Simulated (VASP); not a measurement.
A run of VASP 6.6.1 is set up as follows.

The input INCAR:

```
  PREC = Accurate
  ENCUT = 520
  EDIFF = 1E-6
  ISMEAR = -1
  SIGMA = 0.1
  LREAL = False
  LASPH = True
  NELM = 100
  ALGO = Normal
  ISIF = 2
  LWAVE = False
  LCHARG = False
  GGA = B5
  ALDAX = 1.0
  AGGAX = 1.0
  AGGAC = 1.0
  ALDAC = 0.0
  NBANDS = 18
```

File KPOINTS:

```
regular mesh
0
Gamma
  6 6 9
```

Contents of POSCAR:

```
Na
1.0
    6.0359657841      0.0000000000      0.0000000000
   -3.0179828921      5.2272997054      0.0000000000
    0.0000000000      0.0000000000      3.5862310319
Na
3
Direct
    1.0000000000      0.0000000000      0.0000000000
    0.3333333333      0.6666666667      0.5000000000
    0.6666666667      0.3333333333      0.5000000000
```

Potentials or basis: VASP PAW PBE potentials, release 64 (Na_pv).

Run with:

```bash
$ cat potpaw_PBE.64/Na_pv/POTCAR > POTCAR
$ mpirun -np 1 vasp_std > vasp.out
```

Problem. What does it give for the band gap on the k mesh?

Solution. Zero (an odd number of electrons rules out a gap without spin polarisation).

Problem. Predict the pressure.

Solution. 0.0 GPa.

Caveat: the PAW data sets were made with another functional, which shifts forces and pressure a little.

The BLYP single point behind this (3 atoms in its input) took 34 s (wall time) on one MPI rank of Intel Xeon 8481C. The host was shared with other jobs.
